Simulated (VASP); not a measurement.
A run of VASP 6.6.1 is set up as follows.

Contents of INCAR:

```
PREC = Accurate ; ENCUT = 520
EDIFF = 1E-6 ; ISMEAR = 0
SIGMA = 0.0976 ; LREAL = F
LASPH = T ; NELM = 150
ALGO = Normal ; ISIF = 2
LWAVE = F ; LCHARG = T
LMAXMIX = 4 ; LDAU = T
LDAUTYPE = 2 ; LDAUL = -1 -1 2
LDAUU = 0 0 1.61 ; LDAUJ = 0 0 0
LDAUPRINT = 1 ; GGA = PE
LELF = T ; LVHAR = T
NBANDS = 41
```

File KPOINTS:

```
Automatic mesh
0
Gamma
  9 9 5
```

The input POSCAR:

```
CaGaCo
1.0
    3.5796600000      0.0000000000      0.0000000000
    0.0000000000      3.5796600000      0.0000000000
    0.0000000000      0.0000000000      7.5784510000
Ga Ca Co
2 2 2
Direct
    0.0000000000      0.5000000000      0.0839000000
    0.5000000000      0.0000000000      0.9161000000
    0.0000000000      0.5000000000      0.6503000000
    0.5000000000      0.0000000000      0.3497000000
    0.0000000000      0.5000000000      0.3300000000
    0.5000000000      0.0000000000      0.6700000000
```

Potentials or basis: VASP PAW PBE potentials, release 64 (Ga_d, Ca_sv, Co).

Run with:

```bash
$ cat potpaw_PBE.64/Ga_d/POTCAR potpaw_PBE.64/Ca_sv/POTCAR potpaw_PBE.64/Co/POTCAR > POTCAR
$ mpirun -np 1 vasp_std > vasp.out
```

Problem. Estimate the largest force.

Solution. 8.038 eV/Å.

Problem. Predict the band gap on the k mesh.

Solution. Zero (bands 32 and 33 overlap by 1.21 eV).

Forces in eV/Å, atoms in the order of the input:
```
Ga   0.000  0.000 -8.038
Ga   0.000  0.000  8.038
Ca   0.000  0.000  2.167
Ca   0.000  0.000 -2.167
Co   0.000  0.000  7.577
Co   0.000  0.000 -7.577
```

Caveat: the run has no spin polarisation; U without spin polarisation on a metal has little footing; the U is typed as a test and isn't derived for this compound; forces of over 1 eV/Å act on the atoms, so gaps and moduli don't describe the material at rest. Spin polarisation is off, so any magnetic state and its effect on volume and gap are missing.

Time and hardware: the PBE+U single point behind this (6 atoms in its input) took 3.3 min on one MPI rank of Intel Xeon Platinum 8259CL (Skylake/Cascade Lake). The host was shared, so the time is rough.
